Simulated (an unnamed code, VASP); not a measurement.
# Two plane-wave programs on CuF

```
CELL_PARAMETERS angstrom
3.50866 0.00000 0.00000
-1.75433 3.03859 0.00000
0.00000 0.00000 5.08252
ATOMIC_POSITIONS crystal
Cu 0.33333 0.66667 0.25000
Cu 0.66667 0.33333 0.75000
F 0.66667 0.33333 0.25000
F 0.33333 0.66667 0.75000
```

Alike in both runs: task single point; functional PBE; k mesh 12 × 12 × 6; occupations fermi-dirac, width 0.02 eV; no spin polarisation.

|  | VASP | unnamed code |
| --- | --- | --- |
| version | VASP 6.6.1 | unnamed code |
| potentials or method | VASP PAW PBE potentials, release 64 (Cu_sv_GW, F_h) | plane waves, PAW |
| plane-wave cutoff (eV) | 1350 | 420 |
| valence electrons in the cell | 52 | 52 |

```csv
,VASP,unnamed code,unnamed code less VASP
pressure (GPa),4.2,4.4,+0.17
"traceless stress, the component that is largest in VASP (GPa)",-0.57,-0.46,+0.112
```

With one functional, cell and mesh, what is left measures potentials, basis and numerics.
